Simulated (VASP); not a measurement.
Tl: relaxation of cell and atoms with PBEsol+D3(BJ)

Crystal: Tl.

```xyz
2
Lattice="3.4560 0.0000 0.0000 -1.7280 2.9930 0.0000 0.0000 0.0000 5.5250" Properties=species:S:1:pos:R:3 pbc="T T T"
Tl    1.7280    0.9977    4.1438
Tl    0.0000    1.9953    1.3813
```

```yaml
Program: VASP 6.6.1
Task: relaxation of cell and atoms
Functional: PBEsol
Dispersion: D3(BJ)
Potentials_or_basis: VASP PAW PBE potentials, release 64 (Tl_d)
Cutoff: 600 eV
k_mesh: 9 × 9 × 5
Occupations: fermi-dirac, width 0.05 eV
Spin: no spin polarisation
Dipole_correction: no
Further_INCAR_settings: ALGO = Fast; EDIFF = 1e-06; IBRION = 2; EDIFFG = -0.01; NSW = 60; ISIF = 3
```

- Relaxed volume: 27.03 Å³/atom
- Relaxed cell: a = 3.335 Å, b = 3.335 Å, c = 5.613 Å, α = 90.00°, β = 90.00°, γ = 120.00°
- Space group after relaxing (to 0.1 Å): P6_3/mmc (No. 194)
- Energy gained by relaxing: 14.7 meV/atom
- Ionic steps: 11
- Pressure after relaxing: 0.0 GPa
- Band gap on the k mesh: zero (bands 13 and 14 overlap by 3.59 eV)
- Dispersion energy per atom: -0.406 eV

Step by step:
| step | energy change (eV) | largest force (eV/Å) | pressure (GPa) | volume (Å³) |
| --- | --- | --- | --- | --- |
| 1 | 0.0000 | 0.0000 | -1.99 | 57.15 |
| 2 | -0.0227 | 0.0000 | -0.06 | 54.26 |
| 3 | -0.0229 | 0.0000 | 0.21 | 53.96 |
| 4 | -0.0261 | 0.0000 | 0.14 | 53.96 |
| 5 | -0.0292 | 0.0000 | 0.10 | 53.93 |
| 6 | -0.0293 | 0.0000 | 0.10 | 53.93 |
| 7 | -0.0293 | 0.0000 | 0.10 | 53.93 |
| 8 | -0.0293 | 0.0000 | 0.09 | 53.93 |
| 9 | -0.0293 | 0.0000 | 0.10 | 53.93 |
| 10 | -0.0294 | 0.0000 | -0.10 | 54.12 |
| 11 | -0.0294 | 0.0000 | 0.00 | 54.05 |

Final structure:
```
CELL_PARAMETERS angstrom
3.33451 0.00000 0.00000
-1.66725 2.88777 0.00000
0.00000 0.00000 5.61319
ATOMIC_POSITIONS crystal
Tl 0.66667 0.33333 0.75000
Tl 0.33333 0.66667 0.25000
```

Levels at points of the mesh, in eV from the Fermi level:
| k point | band 10 | band 11 | band 12 | band 13 | band 14 | band 15 | band 16 | band 17 |
| --- | --- | --- | --- | --- | --- | --- | --- | --- |
| (0.00, 0.00, 0.00) | -11.07 | -10.48 | -5.62 | -3.30 | 9.01 | 9.01 | 10.01 | 10.70 |

It took 2.7 min on 1 thread of Intel(R) Xeon(R) Platinum 8488C (Sapphire Rapids), on a shared host, peak memory 0.23 GiB.

The cell as given is a measured one (28.57 Å³/atom); PBEsol+D3(BJ) puts the equilibrium volume -5.4 % from it, thermal expansion not counted.

Caveat: the PAW data sets were made with another functional, which shifts forces and pressure a little; spin-orbit coupling is left out, which moves the levels of the heavy elements.
